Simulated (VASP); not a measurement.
A run of VASP 6.6.1 is set up as follows.

Contents of INCAR:

```
SYSTEM = Nb
  ALGO = Normal
  EDIFF = 1E-6
  EDIFFG = -0.005
  ENCUT = 600
  GGA = PE
  IBRION = 2
  ISIF = 3
  ISMEAR = -1
  LASPH = .True.
  LCHARG = .False.
  LREAL = .False.
  LWAVE = .False.
  NELM = 80
  NSW = 32
  PREC = Accurate
  PSTRESS = 550.0
  SIGMA = 0.05
```

The input KPOINTS:

```
k-points
0
Gamma
  16 16 9
  0 0 0
```

Contents of POSCAR:

```
Nb
1.0
    2.6730128935      0.0000000000      0.0000000000
   -1.3365064468      2.3148970704      0.0000000000
    0.0000000000      0.0000000000      4.8127794321
Nb
2
Direct
    0.3333333333      0.6666666667      0.2500000000
    0.6666666667      0.3333333333      0.7500000000
```

Potentials or basis: VASP PAW PBE potentials, release 64 (Nb_sv).

Command:

```bash
$ cat potpaw_PBE.64/Nb_sv/POTCAR > POTCAR
$ mpirun -np 1 vasp_std > vasp.out
```

(1) Estimate the band gap on the k mesh.

(2) What does it give for the relaxed volume?

(3) Predict the space group after relaxing (to 0.1 Å).

## Answers

(1) zero (bands 13 and 14 overlap by 3.01 eV).

(2) 14.87 Å³/atom.

(3) P6_3/mmc (No. 194).

Caveat: the cell is relaxed towards a set pressure, so the run minimises the enthalpy, not the energy.

Run time: the PBE cell relaxation behind this (2 atoms in its input) needed 3.5 min (wall time) on one MPI rank of Intel Xeon Platinum 8375C (Ice Lake). The host was shared with other jobs, which can slow a run.
